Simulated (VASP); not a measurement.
# CaTiC6N6 (Fm-3m) in VASP: single point with PBE

Aim: the single point of CaTiC6N6 with PBE.

All numbers are computed with VASP 6.6.1; they aren't measurements. Logs are shortened: lines on timing, memory, paths and dates and some standing lists are left out, and cuts for length are marked.

**1. The cell of the first run**

It takes space group Fm-3m (No. 225, cubic). The conventional cell has a = 11.564 Å, b = 11.564 Å, c = 11.564 Å, α = 90.00°, β = 90.00°, γ = 90.00°. Ca (site symmetry m-3m) has 6 N at 2.46 Å within 3.3 Å. Within 2.8 Å of Ti (site symmetry m-3m) lie 6 C at 2.15 Å. Within 1.6 Å of C (site symmetry 4mm) lie 1 N at 1.17 Å. Within 1.6 Å of N (site symmetry 4mm) lie 1 C at 1.17 Å.

**2. Single point, PBE, collinear spin**

Input file INCAR:

```
PREC = Accurate
ENCUT = 520
EDIFF = 1E-6
ISMEAR = 0
SIGMA = 0.1
LREAL = False
LASPH = True
NELM = 150
ALGO = Normal
ISIF = 2
LWAVE = False
LCHARG = True
ISPIN = 2
MAGMOM = 0 1 0 0 0 0 0 0 0 0 0 0 0 0
LORBIT = 11
LMAXMIX = 4
GGA = PE
LELF = True
LVHAR = True
NBANDS = 55
```

Input file KPOINTS:

```
Automatic mesh
0
Gamma
  4 4 4
```

Input file POSCAR:

```
CaTiC6N6
1.0
    0.0000000000      5.7820350971      5.7820350971
    5.7820350971      0.0000000000      5.7820350971
    5.7820350971      5.7820350971      0.0000000000
Ca Ti C N
1 1 6 6
Direct
    0.5000000000      0.5000000000      0.5000000000
    0.0000000000      0.0000000000      0.0000000000
    0.8139782005      0.1860217995      0.1860217995
    0.1860217995      0.8139782005      0.1860217995
    0.1860217995      0.1860217995      0.8139782005
    0.1860217995      0.8139782005      0.8139782005
    0.8139782005      0.1860217995      0.8139782005
    0.8139782005      0.8139782005      0.1860217995
    0.7129915182      0.2870084818      0.2870084818
    0.2870084818      0.7129915182      0.2870084818
    0.2870084818      0.2870084818      0.7129915182
    0.2870084818      0.7129915182      0.7129915182
    0.7129915182      0.2870084818      0.7129915182
    0.7129915182      0.7129915182      0.2870084818
```

Potentials or basis: VASP PAW PBE potentials, release 64 (Ca_sv, Ti_sv, C, N).

Launch:

```sh
cat potpaw_PBE.64/Ca_sv/POTCAR potpaw_PBE.64/Ti_sv/POTCAR potpaw_PBE.64/C/POTCAR potpaw_PBE.64/N/POTCAR > POTCAR
mpirun -np 1 vasp_std > vasp.out
```

OUTCAR:

```text
PREC = Accurate
   ENCUT = 520
   EDIFF = 1E-6
   ISMEAR = 0
   LREAL = False
   LASPH = True
   NELM = 150
   ISIF = 2
   ISPIN = 2
   LORBIT = 11
   GGA = PE

 ion  position               nearest neighbor table
   1  0.500  0.500  0.500-   9 2.46  10 2.46  11 2.46  12 2.46  13 2.46  14 2.46
   2  0.000  0.000  0.000-   3 2.15   4 2.15   5 2.15   6 2.15   7 2.15   8 2.15
   3  0.814  0.186  0.186-   9 1.17   2 2.15
   4  0.186  0.814  0.186-  10 1.17   2 2.15
   5  0.186  0.186  0.814-  11 1.17   2 2.15
   6  0.186  0.814  0.814-  12 1.17   2 2.15
   7  0.814  0.186  0.814-  13 1.17   2 2.15
   8  0.814  0.814  0.186-  14 1.17   2 2.15
   9  0.713  0.287  0.287-   3 1.17   1 2.46
  10  0.287  0.713  0.287-   4 1.17   1 2.46
  11  0.287  0.287  0.713-   5 1.17   1 2.46
  12  0.287  0.713  0.713-   6 1.17   1 2.46
  13  0.713  0.287  0.713-   7 1.17   1 2.46
  14  0.713  0.713  0.287-   8 1.17   1 2.46

  LATTYP: Found a face centered cubic cell.
 ALAT       =    11.5640701942

  Lattice vectors:

 A1 = (   0.0000000000,   5.7820350971,   5.7820350971)
 A2 = (   5.7820350971,   0.0000000000,   5.7820350971)
 A3 = (   5.7820350971,   5.7820350971,   0.0000000000)

Analysis of symmetry for initial positions (statically):
=====================================================================
 Subroutine PRICEL returns:
 Original cell was already a primitive cell.

 Routine SETGRP: Setting up the symmetry group for a
 face centered cubic supercell.

 Subroutine GETGRP returns: Found 48 space group operations
 (whereof 48 operations were pure point group operations)
 out of a pool of 48 trial point group operations.

The static configuration has the point symmetry O_h .

Analysis of symmetry for dynamics (positions and initial velocities):
=====================================================================
 Subroutine PRICEL returns:
 Original cell was already a primitive cell.

 Routine SETGRP: Setting up the symmetry group for a
 face centered cubic supercell.

 Subroutine GETGRP returns: Found 48 space group operations
 (whereof 48 operations were pure point group operations)
 out of a pool of 48 trial point group operations.

[... 178 lines left out ...]

 spin component 1

 k-point     1 :       0.0000    0.0000    0.0000
  band No.  band energies     occupation
      1     -61.1203      1.00000
      2     -41.5159      1.00000
      3     -37.2739      1.00000
      4     -37.2739      1.00000
      5     -37.2739      1.00000
      6     -22.5729      1.00000
[... 413 lines left out ...]
     49       2.4365      0.00000
     50       2.5878      0.00000
 Fermi energy:        -4.4131813311

 spin component 2

 k-point     1 :       0.0000    0.0000    0.0000
  band No.  band energies     occupation
      1     -61.1203      1.00000
      2     -41.5159      1.00000
      3     -37.2739      1.00000
      4     -37.2739      1.00000
      5     -37.2739      1.00000
      6     -22.5729      1.00000
[... 413 lines left out ...]
     49       2.4365      0.00000
     50       2.5878      0.00000
 [bands above 50 left out]

------------------------ aborting loop because EDIFF is reached ----------------------------------------

  FORCE on cell =-STRESS in cart. coord.  units (eV):
  Direction    XX          YY          ZZ          XY          YZ          ZX
  --------------------------------------------------------------------------------------
  -------------------------------------------------------------------------------------
  Total        0.8386700      0.8386700      0.8386700      0.0000000      0.0000000     -0.0000000
  in kB        3.4755981      3.4755981      3.4755981      0.0000000      0.0000000     -0.0000000
  external PRESSURE =       3.4755981 kB  Pullay stress =       0.0000000 kB

 VOLUME and BASIS-vectors are now :
 -----------------------------------------------------------------------------
  energy-cutoff  :      520.00
  volume of cell :      386.61
      direct lattice vectors                 reciprocal lattice vectors
     0.000000000  5.782035097  5.782035097    -0.086474743  0.086474743  0.086474743
     5.782035097  0.000000000  5.782035097     0.086474743 -0.086474743  0.086474743
     5.782035097  5.782035097  0.000000000     0.086474743  0.086474743 -0.086474743

 POSITION                                       TOTAL-FORCE (eV/Angst)
 -----------------------------------------------------------------------------------
      5.78204      5.78204      5.78204        -0.000000      0.000000     -0.000000
      0.00000      0.00000      0.00000        -0.000000      0.000000     -0.000000
      2.15117      5.78204      5.78204        -0.399061      0.000000     -0.000000
      5.78204      2.15117      5.78204        -0.000000     -0.399061     -0.000000
      5.78204      5.78204      2.15117        -0.000000      0.000000     -0.399061
      9.41290      5.78204      5.78204         0.399061      0.000000     -0.000000
      5.78204      9.41290      5.78204        -0.000000      0.399061     -0.000000
      5.78204      5.78204      9.41290        -0.000000      0.000000      0.399061
      3.31899      5.78204      5.78204         0.382242      0.000000     -0.000000
      5.78204      3.31899      5.78204        -0.000000      0.382242     -0.000000
      5.78204      5.78204      3.31899        -0.000000      0.000000      0.382242
      8.24508      5.78204      5.78204        -0.382242      0.000000     -0.000000
      5.78204      8.24508      5.78204        -0.000000     -0.382242     -0.000000
      5.78204      5.78204      8.24508        -0.000000      0.000000     -0.382242
 -----------------------------------------------------------------------------------
    total drift:                                0.000000      0.000000      0.000000

  FREE ENERGIE OF THE ION-ELECTRON SYSTEM (eV)
  ---------------------------------------------------
  free  energy   TOTEN  =      -114.2932827632 eV

  energy  without entropy=     -114.2932827632  energy(sigma->0) =     -114.29328276

 total charge

# of ion       s       p       d       tot
------------------------------------------
    1        2.023   5.869   0.179   8.072
    2        2.226   6.300   1.542  10.068
    3        0.965   1.647   0.000   2.612
    4        0.965   1.647   0.000   2.612
    5        0.965   1.647   0.000   2.612
    6        0.965   1.647   0.000   2.612
    7        0.965   1.647   0.000   2.612
    8        0.965   1.647   0.000   2.612
    9        1.324   2.531   0.000   3.855
   10        1.324   2.531   0.000   3.855
   11        1.324   2.531   0.000   3.855
   12        1.324   2.531   0.000   3.855
   13        1.324   2.531   0.000   3.855
   14        1.324   2.531   0.000   3.855
--------------------------------------------------
tot         17.979  37.238   1.722  56.939

 magnetization (x)

# of ion       s       p       d       tot
------------------------------------------
    1       -0.000  -0.000   0.000   0.000
    2        0.000  -0.000   0.000  -0.000
    3        0.000   0.000   0.000   0.000
    4        0.000   0.000   0.000   0.000
    5        0.000   0.000   0.000   0.000
    6        0.000   0.000   0.000   0.000
    7        0.000   0.000   0.000   0.000
    8        0.000   0.000   0.000   0.000
    9        0.000  -0.000   0.000  -0.000
   10        0.000  -0.000   0.000  -0.000
   11        0.000  -0.000   0.000  -0.000
   12        0.000  -0.000   0.000  -0.000
   13        0.000  -0.000   0.000  -0.000
   14        0.000  -0.000   0.000  -0.000
--------------------------------------------------
tot          0.000  -0.000   0.000  -0.000
```

It took 14 min on 1 thread of Intel Xeon 8481C, shared host; peak memory 0.94 GiB.

What came out:

| Quantity | Value |
| --- | --- |
| Free energy | -114.2933 eV |
| Pressure | 0.3 GPa |
| Largest force | 0.399 eV/Å |
| Band gap on the k mesh | 2.38 eV |
| Net moment | 0.00 μB per cell |
| Valence electrons inside the program's atomic spheres | Ca 8.07; Ti 10.07; C 2.61; N 3.85 |

Forces on the atoms (eV/Å):
```
Ca   0.000  0.000  0.000
Ti   0.000  0.000  0.000
C   -0.399  0.000  0.000
C    0.000 -0.399  0.000
C    0.000  0.000 -0.399
C    0.399  0.000  0.000
C    0.000  0.399  0.000
C    0.000  0.000  0.399
N    0.382  0.000  0.000
N    0.000  0.382  0.000
N    0.000  0.000  0.382
N   -0.382  0.000  0.000
N    0.000 -0.382  0.000
N    0.000  0.000 -0.382
```

Levels at points of the mesh, in eV from the valence-band top:
Spin up:
```csv
k point,band 35,band 36,band 37,band 38,band 39,band 40,band 41,band 42
"(0.00, 0.00, 0.00)",-0.33,-0.31,-0.31,-0.31,2.38,2.38,2.38,6.12
"(0.50, 0.00, 0.00)",-0.44,-0.41,-0.14,-0.14,2.47,2.49,2.49,6.14
"(0.50, 0.50, 0.00)",-0.33,-0.11,-0.11,0.00,2.38,2.55,2.55,6.07
```
Spin down:
```csv
k point,band 36,band 37,band 38,band 39,band 40,band 41
"(0.00, 0.00, 0.00)",-0.31,-0.31,-0.31,2.38,2.38,2.38
"(0.50, 0.00, 0.00)",-0.41,-0.14,-0.14,2.47,2.49,2.49
"(0.50, 0.50, 0.00)",-0.11,-0.11,0.00,2.38,2.55,2.55
```

A k mesh can miss the band edges.
